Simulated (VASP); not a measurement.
## TiO2: single point with LDA

TiO2:

```
CELL_PARAMETERS angstrom
4.89835 0.00000 0.00000
0.00000 4.89835 0.00000
0.00000 0.00000 2.78471
ATOMIC_POSITIONS crystal
Ti 0.00000 0.00000 0.00000
Ti 0.50000 0.50000 0.50000
O 0.30395 0.30395 0.00000
O 0.19605 0.80395 0.50000
O 0.69605 0.69605 0.00000
O 0.80395 0.19605 0.50000
```

```
Program                : VASP 6.6.1
Task                   : single point
Functional             : LDA
Potentials or basis    : VASP PAW LDA potentials, release 64 (Ti_sv, O)
Cutoff                 : 520 eV
k mesh                 : 8 × 8 × 10
Occupations            : gaussian, width 0.05 eV
Spin                   : no spin polarisation
Dipole correction      : no
Further INCAR settings : ALGO = Normal; EDIFF = 1e-06; NBANDS = 33
```

| Item | Value |
| --- | --- |
| Pressure | -15.0 GPa |
| Largest force | 0.675 eV/Å |
| Band gap on the k mesh | 1.70 eV (least direct gap 1.75 eV) |

Forces in eV/Å, atoms in the order of the input:
```
Ti   0.000  0.000  0.000
Ti   0.000  0.000  0.000
O    0.478  0.478  0.000
O   -0.478  0.478  0.000
O   -0.478 -0.478  0.000
O    0.478 -0.478  0.000
```

Stress tensor (GPa, compression positive):
```
-24.24   0.00   0.00
  0.00 -24.24   0.00
  0.00   0.00   3.58
```

Levels at points of the mesh, in eV from the valence-band top:
```csv
k point,band 22,band 23,band 24,band 25,band 26,band 27
"(0.00, 0.00, 0.00)",-0.29,-0.08,-0.04,1.72,1.82,2.96
"(0.50, 0.00, 0.00)",-0.64,-0.55,-0.55,2.33,2.33,3.27
"(0.50, 0.50, 0.00)",-0.92,-0.44,-0.44,1.70,1.70,2.97
"(0.00, 0.00, 0.50)",-1.56,-1.26,-1.26,2.93,2.93,3.49
"(0.50, 0.00, 0.50)",-1.79,-0.69,-0.69,2.05,2.05,3.76
"(0.50, 0.50, 0.50)",-0.82,-0.61,-0.61,2.69,2.69,3.12
```

Wall time 97 s on 1 thread of Intel(R) Xeon(R) 6975P-C (Granite Rapids), with other jobs on the host, peak memory 0.26 GiB.

Caveat: the stress differs along the axes, from -24 to 4 GPa. A k mesh can miss the band edges.
